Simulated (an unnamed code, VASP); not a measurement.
**Two plane-wave programs on ScAl3**

```xyz
12
Lattice="0.0000 -4.1053 0.0000 0.0000 0.0000 -4.1053 15.3160 0.0000 0.0000" Properties=species:S:1:pos:R:3 pbc="T T T"
Sc   11.2895   -4.1053   -4.1053
Sc    3.0788   -4.1053   -4.1053
Sc    7.1841   -4.1053   -4.1053
Al    1.0261    0.0000   -2.0527
Al    5.1315    0.0000   -2.0527
Al    9.2368    0.0000   -2.0527
Al   11.2895   -2.0527   -2.0527
Al    3.0788   -2.0527   -2.0527
Al    7.1841   -2.0527   -2.0527
Al    1.0261   -2.0527    0.0000
Al    5.1315   -2.0527    0.0000
Al    9.2368   -2.0527    0.0000
```

Alike in both runs: task single point; functional PBE; k mesh 11 × 11 × 4; occupations gaussian, width 0.15 eV; no spin polarisation.

```csv
,VASP,unnamed code
version,VASP 6.6.1,unnamed code
potentials or method,"VASP PAW PBE potentials, release 64 (Sc_sv, Al)","scalar-relativistic, plane waves, PAW"
plane-wave cutoff (eV),520,420
valence electrons in the cell,60,60
```

The unnamed code gave:

```
gap on the k mesh at the Fermi level (eV)                     : none
pressure (GPa)                                                : -1.2
traceless stress, the component that is largest in VASP (GPa) : 1.68
rms of the force components (eV/Å)                            : 0.095
```

Q: Which values does VASP return?

A: gap on the k mesh at the Fermi level (eV): none; pressure (GPa): -1.2; traceless stress, the component that is largest in VASP (GPa): 1.68; rms of the force components (eV/Å): 0.096.

Atom by atom the forces differ by 0.002 eV/Å (rms over components). A gap of «none» marks a metal or a gap that the smearing closes.

Run times:

|  | VASP | unnamed code |
| --- | --- | --- |
| wall time | not given | 31 s |
| run on | 1 core | 2 threads |
| processor | Intel Xeon 6975P-C (Granite Rapids) | Arm Neoverse V1 |
| launch command | `mpirun -np 1 vasp_std > vasp.out` | `dft run input.yaml --threads 2 --pin off --max-ram 5120MiB --backend cpu --events-out ev --progress --plain --runs-dir out` |

Each run was timed once on a shared host, so it is rough. A run may also have computed things that aren't shown. The unnamed code was a development build. These times show the scale of the cost.
